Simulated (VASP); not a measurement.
Write the native input for VASP 6.6.1 that does the following.

```yaml
Task: single point
Functional: PBEsol
Potentials_or_basis: VASP PAW PBE potentials, release 64 (Al, H)
Cutoff: 520 eV
k_mesh: 3 × 2 × 1
Occupations: fermi-dirac, width 0.1 eV
Spin: no spin polarisation
Dipole_correction: no
Further_INCAR_settings: LREAL = Auto; ALGO = Normal; EDIFF = 1e-07; NBANDS = 42
```

The structure of Al18H lies in POSCAR:

```
Al18H
1.0
    5.7275650000      0.0000000000      0.0000000000
    4.2956740000      7.4403250000      0.0000000000
    0.0000000000      0.0000000000     17.6765370000
Al H
18 1
Direct
    0.1666665958      0.1111111410      0.0565722234
    0.6666666831      0.1111111410      0.0565722234
    0.1666667458      0.4444444295      0.0565722234
    0.6666666585      0.4444444295      0.0565722234
    0.1666666204      0.7777778524      0.0565722234
    0.6666667077      0.7777778524      0.0565722234
   -0.1589534570      0.2220194682      0.1863405145
    0.3341552196      0.2256379930      0.1881262150
   -0.1589242997      0.5573046876      0.1880508043
    0.3399640497      0.5573690665      0.1884695515
   -0.1657818395      0.8958583126      0.1868989384
    0.3415110558      0.8903553272      0.1870440460
    0.0095153474     -0.0067518556      0.3193964406
    0.4949779710      0.0044760142      0.3201990299
   -0.0108811244      0.3275179512      0.3188808419
    0.5178889150      0.3186001956      0.3179478537
   -0.0146079109      0.6806584390      0.3176889795
    0.5123732710      0.6684224143      0.3191224050
    0.2675384290      0.5103716572      0.3693859267
```

One way to write it, as run:

INCAR

```
PREC     = Accurate       # precision mode
ENCUT    = 520            # plane-wave cutoff, eV
EDIFF    = 1E-7           # SCF threshold, eV
ISMEAR   = -1             # smearing method
SIGMA    = 0.1            # smearing width, eV
LREAL    = Auto         
LASPH    = T              # aspherical terms in the spheres
NELM     = 80             # most SCF steps
ALGO     = Normal         # electronic algorithm
ISIF     = 2              # what is computed and relaxed
LWAVE    = F              # write WAVECAR
LCHARG   = F              # write CHGCAR
GGA      = PS             # functional
NBANDS   = 42             # bands
```

KPOINTS

```
Automatic mesh
0
Gamma
  3 2 1
```

Potentials or basis: VASP PAW PBE potentials, release 64 (Al, H).

The run is started by

```console
$ cat potpaw_PBE.64/Al/POTCAR potpaw_PBE.64/H/POTCAR > POTCAR
$ mpirun -np 1 vasp_std > vasp.out
```

Results of the run:

| Quantity | Value |
| --- | --- |
| Largest force | 0.159 eV/Å |
| Band gap on the k mesh | zero (an odd number of electrons rules out a gap without spin polarisation) |

Caveat: the k points lie up to 0.42 Å⁻¹ apart, too coarse for converged energies and pressures of a metal; there is no dipole correction, which matters where the two faces differ; the PAW data sets were made with another functional, which shifts forces and pressure a little.

Wall time 5.7 min on 1 thread of Intel(R) Xeon(R) Platinum 8375C CPU @ 2.90GHz (Ice Lake) (shared host), peak memory 0.79 GiB.
